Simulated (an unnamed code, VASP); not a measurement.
# BN in VASP and in the unnamed code

File INCAR:

```
PREC = Accurate
ENCUT = 520
EDIFF = 1E-6
ISMEAR = 0
SIGMA = 0.02
LREAL = F
LASPH = T
NELM = 120
ALGO = Normal
ISIF = 2
LWAVE = F
LCHARG = F
LDIPOL = T
IDIPOL = 3
DIPOL = 0.5 0.5 0.500
NBANDS = 11
GGA_COMPAT = F
NELMDL = -8
```

The input KPOINTS:

```
Automatic mesh
0
Gamma
  12 12 1
```

Contents of POSCAR:

```
BN
1.0
    2.3490000000      0.0000000000      0.0000000000
   -1.1745000000      2.0342936735      0.0000000000
    0.0000000000      0.0000000000     28.0000000000
B N
1 1
Direct
    0.3333333333      0.6666666667      0.5178571429
    0.6666666667      0.3333333333      0.4821428571
```

Input for the unnamed code:

```yaml
crystal:
  lattice:
    - [2.349, 0.0, 0.0]
    - [-1.1745, 2.0342936735, 0.0]
    - [0.0, 0.0, 28.0]
  atoms:
    - { symbol: B, position: [0.3333333333, 0.6666666667, 0.5178571429] }
    - { symbol: "N", position: [0.6666666667, 0.3333333333, 0.4821428571] }
  periodic: [true, true, false]
basis:
  ecutwfc: 420
kpoints:
  mp_grid: { grid: [12, 12, 1] }
hamiltonian:
  xc: lda
scf:
  occupations: { method: gaussian, width: 0.02 }
output:
  forces: true
  stress: true
  eigenvalues: true
```

Alike in both runs: task single point; functional LDA; k mesh 12 × 12 × 1; occupations gaussian, width 0.02 eV; no spin polarisation.

|  | VASP | unnamed code |
| --- | --- | --- |
| version | VASP 6.6.1 | unnamed code |
| potentials or method | VASP PAW LDA potentials, release 64 (B, N), cutoff 520 eV | scalar-relativistic, plane waves, PAW |
| valence electrons in the cell | 8 | 8 |

The unnamed code gave:

```
gap on the k mesh at the Fermi level (eV) : none
rms of the force components (eV/Å)        : 3.883
```

**Question.** What did VASP give for the same quantities?

**Answer.** gap on the k mesh at the Fermi level (eV): none; rms of the force components (eV/Å): 3.855.

LDA's correlation is that of Perdew and Zunger in VASP and of Perdew and Wang (1992) in the unnamed code. Atom by atom the forces differ by 0.028 eV/Å (rms over components). A gap of «none» marks a metal or a gap that the smearing closes.

Cost of the runs:

|  | VASP | unnamed code |
| --- | --- | --- |
| wall time | not given | 1.8 s |
| run on | 1 core | 1 thread |
| processor | Intel Xeon Platinum 8488C (Sapphire Rapids) | Intel Xeon 6975P-C (Granite Rapids) |
| launch command | `mpirun -np 1 vasp_std > vasp.out` | `dft run input.yaml --threads 1 --pin off --max-ram 3072MiB --backend cpu --events-out ev --progress --plain --runs-dir out` |

Each time is that of a single run on a host shared with other jobs, which can slow it. A time includes anything else that the run computed. The unnamed code was a development build. These times show the scale of the cost.
